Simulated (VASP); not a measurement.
Set up this calculation in VASP 6.6.1, as the native input.

```
Task                   : molecular dynamics
Functional             : PBEsol
Potentials or basis    : VASP PAW PBE potentials, release 64 (Si, O)
Cutoff                 : 520 eV
k mesh                 : 2 × 2 × 2
Occupations            : fermi-dirac, width 0.05 eV
Spin                   : collinear spin, zero start
Starting moments       : [0.0, 0.0, 0.0, 0.0, 0.0, 0.0, 0.0, 0.0, 0.0, 0.0, 0.0, 0.0, 0.0, 0.0, 0.0, 0.0, 0.0] μB
Dipole correction      : no
Further INCAR settings : LREAL = Auto; ALGO = Fast; EDIFF = 1e-05; NBANDS = 53; ISYM = 0; IBRION = 0; POTIM = 1.5; NSW = 40
```

The structure of Si16O (a cell with a defect) lies in POSCAR:

```
Si16O
1.0
    0.0000000000      5.4300000000      5.4300000000
    5.4300000000      0.0000000000      5.4300000000
    5.4300000000      5.4300000000      0.0000000000
Si O
16 1
Direct
    0.0089925400      0.0097796700     -0.0282970600
    0.1201794000      0.1203581000      0.1257998900
   -0.0217094000     -0.0221586300      0.4961455100
    0.1332174300      0.1338270600      0.5993583700
    0.0117369000      0.4938652600      0.0005168000
    0.1199435000      0.6340393300      0.1256530700
   -0.0220298000      0.5474482700      0.4959935400
    0.1583000100      0.6054212100      0.6304230700
    0.4938336000      0.0122386200     -0.0001476600
    0.6332468700      0.1206418300      0.1257479600
    0.5474688000     -0.0219721500      0.4959600100
    0.6057165600      0.1585643900      0.6296707700
    0.4935368300      0.4941505100      0.0000474500
    0.6385192700      0.6388983100      0.0837044800
    0.5138571100      0.5145111100      0.4568403500
    0.6055111000      0.6054474200      0.6299396100
    0.8280769800      0.8278703000      0.5157432100
```

The input as run:

INCAR

```
SYSTEM = Si16O
PREC = Accurate ; ENCUT = 520
EDIFF = 1E-5 ; ISMEAR = -1
SIGMA = 0.05 ; LREAL = Auto
LASPH = .TRUE. ; NELM = 150
ALGO = Fast ; ISIF = 2
LWAVE = .FALSE. ; LCHARG = .FALSE.
ISPIN = 2 ; MAGMOM = 0 0 0 0 0 0 0 0 0 0 0 0 0 0 0 0 0
LORBIT = 11 ; GGA = PS
NBANDS = 53 ; IBRION = 0
NSW = 40 ; POTIM = 1.5
TEBEG = 600.0 ; TEEND = 600.0
ISYM = 0 ; NELMIN = 4
RANDOM_SEED = 223647 0 0 ; MDALGO = 3
LANGEVIN_GAMMA = 10 10 ; KPAR = 2
NCORE = 2
```

KPOINTS

```
regular mesh
0
G
  2 2 2
  0 0 0
```

Potentials or basis: VASP PAW PBE potentials, release 64 (Si, O).

Run with:

```bash
$ cat potpaw_PBE.64/Si/POTCAR potpaw_PBE.64/O/POTCAR > POTCAR
$ mpirun -np 4 vasp_std > vasp.out
```

Results of the run:

The valence electrons inside the program's atomic spheres are Si 1.72, 1.66, 1.61, 1.63, 1.71, 1.69, 1.73, 1.68, 1.60, 1.67 (each value once); O 5.04.

Caveat: the k points lie up to 0.50 Å⁻¹ apart.

It took 29 min on 4 MPI ranks on Oxide Virtual Turin-like Processor, on a shared host, peak memory 0.59 GiB a rank.
